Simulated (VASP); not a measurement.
Zn: single point with PBE

The system is Zn.

```xyz
1
Lattice="2.5409 0.0000 0.0000 -1.2705 2.2005 0.0000 0.0000 0.0000 2.7721" Properties=species:S:1:pos:R:3 pbc="T T T"
Zn    0.0000    0.0000    0.0000
```

This isn't the form of Zn at room conditions, which is hcp.

| Item | Value |
| --- | --- |
| Program | VASP 6.6.1 |
| Task | single point |
| Functional | PBE |
| Potentials or basis | VASP PAW PBE potentials, release 64 (Zn) |
| Cutoff | 500 eV |
| k mesh | 16 × 16 × 15 |
| Occupations | fermi-dirac, width 0.1 eV |
| Spin | no spin polarisation |
| Dipole correction | no |
| Further INCAR settings | ALGO = Normal; EDIFF = 1e-06; NBANDS = 12 |

| Item | Value |
| --- | --- |
| Pressure | 7.4 GPa |
| Band gap on the k mesh | zero (bands 6 and 7 overlap by 6.86 eV) |

Stress tensor (GPa, compression positive):
```
7.51 0.00 0.00
0.00 7.51 0.00
0.00 0.00 7.12
```

Levels at points of the mesh, in eV from the Fermi level:
```
           k point  band 3  band 4  band 5  band 6  band 7  band 8  band 9  band 10
(0.00, 0.00, 0.00)   -7.81   -7.81   -7.11   -7.11    8.69   12.83   20.15    20.15
(0.50, 0.00, 0.00)   -7.76   -7.24   -6.84   -2.59   -0.60   12.40   16.09    16.20
```

Wall time 19 s on 1 thread of Intel Xeon 8481C, on a shared host, peak memory 0.16 GiB.

Caveat: the cell stands under pressure.
